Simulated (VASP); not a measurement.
# W (Im-3m) in VASP: relaxation of cell and atoms with LDA

Aim: the relaxation of cell and atoms of W with LDA.

Program: VASP 6.6.1. These are calculated values, not measurements. Logs are shortened: lines on timing, memory, paths and dates and some standing lists are left out, and cuts for length are marked.

### Step 1. The cell of the first run

It takes space group Im-3m (No. 229, cubic). Conventional cell: a = 3.150 Å, b = 3.150 Å, c = 3.150 Å, α = 90.00°, β = 90.00°, γ = 90.00°. W (site symmetry m-3m) has 14 W at 2.73 to 3.15 Å within 3.6 Å.

### Step 2. Relaxation of cell and atoms, LDA

Input file INCAR:

```
SYSTEM = W
PREC = Accurate ; ENCUT = 500
EDIFF = 1E-7 ; ISMEAR = 0
SIGMA = 0.1 ; LREAL = .FALSE.
LASPH = .TRUE. ; NELM = 120
ALGO = Normal ; ISIF = 3
LWAVE = .FALSE. ; LCHARG = .FALSE.
GGA = CA ; IBRION = 2
NSW = 100 ; EDIFFG = -0.002
GGA_COMPAT = .FALSE. ; NELMIN = 4
```

Input file KPOINTS:

```
Automatic mesh
0
G
  18 18 18
  0 0 0
```

Input file POSCAR:

```
W
1.0
   -1.5750000000      1.5750000000      1.5750000000
    1.5750000000     -1.5750000000      1.5750000000
    1.5750000000      1.5750000000     -1.5750000000
W
1
Direct
    0.0000000000      0.0000000000      0.0000000000
```

Potentials or basis: VASP PAW LDA potentials, release 64 (W_sv).

On the command line:

```
$ cat potpaw_LDA.64/W_sv/POTCAR > POTCAR
$ mpirun -np 1 vasp_std > vasp.out
```

OUTCAR:

```text
SYSTEM = W
   PREC = Accurate
   ENCUT = 500
   EDIFF = 1E-7
   ISMEAR = 0
   LREAL = .FALSE.
   LASPH = .TRUE.
   NELM = 120
   ISIF = 3
   GGA = CA
   IBRION = 2
   NSW = 100
   EDIFFG = -0.002
   NELMIN = 4

 ion  position               nearest neighbor table
   1  0.000  0.000  0.000-

  LATTYP: Found a body centered cubic cell.
 ALAT       =     3.1500000000

  Lattice vectors:

 A1 = (  -1.5750000000,   1.5750000000,   1.5750000000)
 A2 = (   1.5750000000,  -1.5750000000,   1.5750000000)
 A3 = (   1.5750000000,   1.5750000000,  -1.5750000000)

Analysis of symmetry for initial positions (statically):
=====================================================================
 Subroutine PRICEL returns:
 Original cell was already a primitive cell.

 Routine SETGRP: Setting up the symmetry group for a
 body centered cubic supercell.

 Subroutine GETGRP returns: Found 48 space group operations
 (whereof 48 operations were pure point group operations)
 out of a pool of 48 trial point group operations.

The static configuration has the point symmetry O_h .

Analysis of symmetry for dynamics (positions and initial velocities):
=====================================================================
 Subroutine PRICEL returns:
 Original cell was already a primitive cell.

 Routine SETGRP: Setting up the symmetry group for a
 body centered cubic supercell.

 Subroutine GETGRP returns: Found 48 space group operations
 (whereof 48 operations were pure point group operations)
 out of a pool of 48 trial point group operations.

The dynamic configuration has the point symmetry O_h .

 Subroutine INISYM returns: Found 48 space group operations
 (whereof 48 operations are pure point group operations),
 and found     1 'primitive' translations

----------------------------------------------------------------------------------------

                                     Primitive cell

  volume of cell :      15.6279

  direct lattice vectors                    reciprocal lattice vectors
    -1.575000000  1.575000000  1.575000000     0.000000000  0.317460317  0.317460317
     1.575000000 -1.575000000  1.575000000     0.317460317  0.000000000  0.317460317
     1.575000000  1.575000000 -1.575000000     0.317460317  0.317460317  0.000000000

  length of vectors
     2.727980022  2.727980022  2.727980022     0.448956686  0.448956686  0.448956686

  position of ions in fractional coordinates (direct lattice)
     0.000000000  0.000000000  0.000000000

  ion indices of the primitive-cell ions
   primitive index   ion index
                 1           1

----------------------------------------------------------------------------------------

 KPOINTS: Automatic mesh

Automatic generation of k-mesh.
 Grid dimensions read from file:
 generate k-points for:   18   18   18

 Generating k-lattice:

  Cartesian coordinates                     Fractional coordinates (reciprocal lattice)
     0.000000000  0.017636684  0.017636684     0.055555556  0.000000000  0.000000000
     0.017636684  0.000000000  0.017636684     0.000000000  0.055555556  0.000000000
     0.017636684  0.017636684  0.000000000     0.000000000  0.000000000  0.055555556

  Length of vectors
     0.024942038  0.024942038  0.024942038

  Shift w.r.t. Gamma in fractional coordinates (k-lattice)
     0.000000000  0.000000000  0.000000000

 Subroutine IBZKPT returns following result:
 ===========================================

 Found    195 irreducible k-points:

 Following reciprocal coordinates:
            Coordinates               Weight
  0.000000  0.000000  0.000000      1.000000
  0.055556  0.000000  0.000000     12.000000
  0.111111  0.000000  0.000000     12.000000
  0.166667  0.000000  0.000000     12.000000
  0.222222  0.000000  0.000000     12.000000
  0.277778  0.000000  0.000000     12.000000
[... 16 lines left out ...]
  0.333333  0.111111  0.000000     48.000000
  0.388889  0.111111 -0.000000     48.000000
 [... further k-points ...]
   k-points           NKPTS =    195   k-points in BZ     NKDIM =    195   number of bands    NBANDS=     11
   number of dos      NEDOS =    301   number of ions     NIONS =      1
   total plane-waves  NPLWV =   8000
   dimension x,y,z NGX =    20 NGY =   20 NGZ =   20
   dimension x,y,z NGXF=    40 NGYF=   40 NGZF=   40
   ions per type =               1
   NGX,Y,Z   is equivalent  to a cutoff of  12.19, 12.19, 12.19 a.u.
   NGXF,Y,Z  is equivalent  to a cutoff of  24.38, 24.38, 24.38 a.u.
 SYSTEM =  W
   PREC   = accura    normal or accurate (medium, high low for compatibility)
   ISTART =      0    job   : 0-new  1-cont  2-samecut
   ICHARG =      2    charge: 1-file 2-atom 10-const
   ISPIN  =      1    spin polarized calculation?
   LNONCOLLINEAR =      F non collinear calculations
   LSORBIT =      F    spin-orbit coupling
   LASPH  =      T    aspherical Exc in radial PAW
   ENCUT  =  500.0 eV  36.75 Ry    6.06 a.u.   4.97  4.97  4.97*2*pi/ulx,y,z
   NELM   =    120;   NELMIN=  4; NELMDL= -5     # of ELM steps
   EDIFF  = 0.1E-06   stopping-criterion for ELM
   LREAL  =      F    real-space projection
   EDIFFG = -.2E-02   stopping-criterion for IOM
   NSW    =    100    number of steps for IOM
   IBRION =      2    ionic relax: 0-MD 1-quasi-New 2-CG
   NFREE  =      1    steps in history (QN), initial steepest desc. (CG)
   ISIF   =      3    stress and relaxation
   ISYM   =      2    0-nonsym 1-usesym 2-fastsym
   POTIM  = 0.5000    time-step for ionic-motion
   TEBEG  =    0.0;   TEEND  =   0.0 temperature during run
   PSTRESS=    0.0 pullay stress
   NELECT =      14.0000    total number of electrons
   NUPDOWN=      -1.0000    fix difference up-down
   EMIN   =  10.00;   EMAX   =-10.00  energy-range for DOS
   EFERMI =   0.00;   METHOD = LEGACY
   ISMEAR =     0;   SIGMA  =   0.10  broadening in eV -4-tet -1-fermi 0-gaus
   EFERMI_NEDOS =   21; number of points for ismear=-14 and -15
   IALGO  =     38    algorithm
   IMIX   =      4    mixing-type and parameters
     AMIX     =   0.40;   BMIX     =  1.00
     AMIX_MAG =   1.60;   BMIX_MAG =  1.00
  volume/ion in A,a.u.               =      15.63       105.46
  Fermi-wavevector in a.u.,A,eV,Ry     =   1.578157  2.982285 33.886404  2.490580
  Thomas-Fermi vector in A             =   2.678731
   LORBIT       =      0    0 simple, 1 ext, 2 COOP (PROOUT), +10 PAW based schemes
   GGA     = CA    functional components
   LHFCALC =     F    Hartree Fock is set to
   AEXX    =    0.0000 exact exchange contribution
   IVDW    =     0    specifies the selected vdW correction
   LEPSILON=     F    determine dielectric tensor
   LRPA    =     F    only Hartree local field effects (RPA)
 conjugate gradient relaxation of ions
 non-spin polarized calculation
 Gauss-broadening in eV      SIGMA  =   0.10
  energy-cutoff  :      500.00
  volume of cell :       15.63
 maximum number of plane-waves:       410
   NGX =  9   NGY =  9   NGZ =  9

--------------------------------------- Ionic step        1  -------------------------------------------

 number of electron      14.0000005 magnetization

 Free energy of the ion-electron system (eV)
  ---------------------------------------------------
  ext. energy  EPLUGINS =         0.00000000
  ---------------------------------------------------
  free energy    TOTEN  =       -14.10037607 eV

  energy without entropy =      -14.09673606  energy(sigma->0) =      -14.09855607

------------------------ aborting loop because EDIFF is reached ----------------------------------------

  FORCE on cell =-STRESS in cart. coord.  units (eV):
  Direction    XX          YY          ZZ          XY          YZ          ZX
  --------------------------------------------------------------------------------------
  -------------------------------------------------------------------------------------
  Total       -0.2503700     -0.2503700     -0.2503700      0.0000000      0.0000000      0.0000000
  in kB      -25.6679526    -25.6679526    -25.6679526      0.0000000      0.0000000      0.0000000
  external PRESSURE =     -25.6679526 kB  Pullay stress =       0.0000000 kB
[... 90 lines left out ...]
  energy  without entropy=      -14.0976399102  energy(sigma->0) =      -14.09949070

--------------------------------------- Ionic step        4  -------------------------------------------

 number of electron      14.0000005 magnetization

 Free energy of the ion-electron system (eV)
  ---------------------------------------------------
  ext. energy  EPLUGINS =         0.00000000
  ---------------------------------------------------
  free energy    TOTEN  =       -14.10134153 eV

  energy without entropy =      -14.09763872  energy(sigma->0) =      -14.09949012

 E-fermi :  11.6281     XC(G=0): -13.9538

 val. band max:       11.6053987515   @ k =  -0.4444   0.4444   0.2778
 cond. band min:      11.6294757667   @ k =  -0.2778   0.3333   0.2222
 fundamental gap:      0.0240770152
 Fermi energy:        11.6281187800

 k-point     1 :       0.0000    0.0000    0.0000
  band No.  band energies     occupation
      1     -62.0804      2.00000
      2     -25.8534      2.00000
      3     -25.8534      2.00000
      4     -25.8534      2.00000
      5       1.9776      2.00000
      6      10.3425      2.00000
      7      10.3425      2.00000
      8      10.3425      2.00000
      9      13.8804      0.00000
     10      13.8804      0.00000
     11      26.2666      0.00000
[... 309 lines left out ...]
 k-point    24 :       0.3889    0.1111   -0.0000
  band No.  band energies     occupation
      1     -61.9277      2.00000
      2     -27.1748      2.00000
      3     -26.3483      2.00000
      4     -25.9247      2.00000
      5       5.7004      2.00000
      6       8.1139      2.00000
      7      11.1792      2.00000
      8      13.6762      0.00000
      9      15.0475      0.00000
     10      18.2743      0.00000
     11      22.8934      0.00000

 [... further k-points ...]

------------------------ aborting loop because EDIFF is reached ----------------------------------------

  FORCE on cell =-STRESS in cart. coord.  units (eV):
  Direction    XX          YY          ZZ          XY          YZ          ZX
  --------------------------------------------------------------------------------------
  -------------------------------------------------------------------------------------
  Total        0.0016546      0.0016546      0.0016546      0.0000000      0.0000000     -0.0000000
  in kB        0.1709540      0.1709540      0.1709540      0.0000000      0.0000000     -0.0000000
  external PRESSURE =       0.1709540 kB  Pullay stress =       0.0000000 kB
[... 16 lines left out ...]
  FREE ENERGIE OF THE ION-ELECTRON SYSTEM (eV)
  ---------------------------------------------------
  free  energy   TOTEN  =       -14.1013415284 eV

  energy  without entropy=      -14.0976387174  energy(sigma->0) =      -14.09949012

 reached required accuracy - stopping structural energy minimisation
```

Wall time 44 s (1 thread of Intel Xeon 8481C, shared host); peak memory 0.15 GiB.

Results:

```yaml
Free_energy: -14.1013 eV
Relaxed_volume: 15.51 Å³/atom
Relaxed_cell: a = 2.721 Å, b = 2.721 Å, c = 2.721 Å, α = 109.47°, β = 109.47°, γ = 109.47°
Space_group_after_relaxing_to_0.1_Å: Im-3m (No. 229)
Energy_gained_by_relaxing: 1.0 meV/atom
Ionic_steps: 4
Pressure_after_relaxing: 0.0 GPa
Band_gap_on_the_k_mesh: zero (bands 7 and 8 overlap by 6.60 eV)
```

Step by step:
```tsv
step	energy change (eV)	largest force (eV/Å)	pressure (GPa)	volume (Å³)
1	0.0000	0.0000	-2.57	15.63
2	0.0127	0.0000	10.23	15.07
3	-0.0010	0.0000	-0.03	15.51
4	-0.0010	0.0000	0.02	15.51
```

Final structure:
```cif
data_structure
_symmetry_space_group_name_H-M 'P 1'
_symmetry_Int_Tables_number 1
_cell_length_a 2.7209
_cell_length_b 2.7209
_cell_length_c 2.7209
_cell_angle_alpha 109.471
_cell_angle_beta 109.471
_cell_angle_gamma 109.471
_cell_volume 15.51
loop_
_atom_site_label
_atom_site_type_symbol
_atom_site_fract_x
_atom_site_fract_y
_atom_site_fract_z
_atom_site_occupancy
W1 W 0.00000 0.00000 0.00000 1
```

Caveat: spin-orbit coupling is left out, which moves the levels of the heavy elements.

The gap in the log of VASP goes by the Fermi energy; the results here count the filled bands.